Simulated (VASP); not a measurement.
Input of a VASP 6.6.1 run:

Contents of INCAR:

```
SYSTEM = Sr4Ti4H3NO12
PREC = Accurate ; ENCUT = 520
EDIFF = 1E-7 ; ISMEAR = 0
SIGMA = 0.05 ; LREAL = Auto
LASPH = .TRUE. ; NELM = 100
ALGO = Normal ; ISIF = 2
LWAVE = .FALSE. ; LCHARG = .FALSE.
GGA = CA ; NBANDS = 102
```

File KPOINTS:

```
Automatic mesh
0
G
  2 2 1
  0 0 0
```

POSCAR

```
Sr4Ti4H3NO12
1.0
    5.5140190000      0.0000000000      0.0000000000
    0.0000000000      7.7980000000      0.0000000000
    0.0000000000      0.0000000000     17.1355140000
Sr Ti O N H
4 4 12 1 3
Direct
    0.4999999093      0.2500000000      0.0583583311
   -0.1087919719      0.2463139266      0.2621031385
    0.4999999093      0.7500000000      0.0583583311
   -0.1087361143      0.7501678636      0.2476735160
    0.0000000000      0.0000000000      0.0583583311
    0.4352522180      0.0000960503      0.2144621399
    0.0000000000      0.5000000000      0.0583583311
    0.4351620841      0.4992186458      0.2147745320
    0.3020890933      0.0005305206      0.0894995038
    0.7536045850     -0.0026624776      0.1197048422
    0.0000000000      0.2500000000      0.0583583311
    0.6434453708     -0.0070416774      0.2900939534
    0.1435961682     -0.0003576558      0.2522774047
    0.4798530799      0.2499435753      0.1901494755
    0.3022568475      0.4994057451      0.0894044381
    0.7536230833      0.5025859195      0.1196164294
    0.0000000000      0.7500000000      0.0583583311
    0.6435485623      0.5053765068      0.2908563466
    0.1428199649      0.4986864581      0.2524967153
    0.4671730366      0.7494361375      0.1882776321
   -0.0631312660      0.2982793024      0.4134753121
   -0.2476449573      0.3193388048      0.4099910280
   -0.0249204800      0.2421408053      0.4656798156
    0.0181916312      0.4154624263      0.4105384875
```

Potentials or basis: VASP PAW LDA potentials, release 64 (Sr_sv, Ti_sv, O, N, H).

The run is started by

```sh
$ cat potpaw_LDA.64/Sr_sv/POTCAR potpaw_LDA.64/Ti_sv/POTCAR potpaw_LDA.64/O/POTCAR potpaw_LDA.64/N/POTCAR potpaw_LDA.64/H/POTCAR > POTCAR
$ mpirun -np 1 vasp_std > vasp.out
```

Task: Estimate the largest force.

Result: 3.049 eV/Å.

Task: Estimate the band gap on the k mesh.

Result: 0.17 eV (least direct gap 0.27 eV).

Forces in eV/Å, atoms in the order of the input:
```
Sr   0.615 -0.001  1.189
Sr   0.058 -0.007 -0.024
Sr   0.497 -0.009  0.933
Sr   0.010 -0.029  0.057
Ti  -0.232  0.051  1.401
Ti   0.068  0.004 -0.222
Ti  -0.226 -0.055  1.386
Ti   0.064 -0.033 -0.147
O    0.095 -0.005  0.086
O   -0.150  0.012  0.207
O   -0.353 -0.009 -3.029
O    0.105  0.025  0.197
O   -0.117 -0.053  0.078
O   -0.056  0.000  0.063
O    0.081  0.002  0.112
O   -0.152 -0.011  0.218
O   -0.186  0.004 -3.004
O    0.108 -0.090  0.276
O   -0.096  0.012  0.172
O    0.019 -0.026  0.130
N   -0.520 -0.004 -0.171
H    0.134  0.128  0.117
H    0.086 -0.142  0.012
H    0.150  0.236 -0.037
```

Caveat: the k points lie up to 0.57 Å⁻¹ apart; there is no dipole correction, which matters where the two faces differ.

The LDA single point behind this (24 atoms in its input) took 11 min (wall time) on one MPI rank of Intel Xeon Platinum 8488C (Sapphire Rapids). The host was shared, so the time is rough.
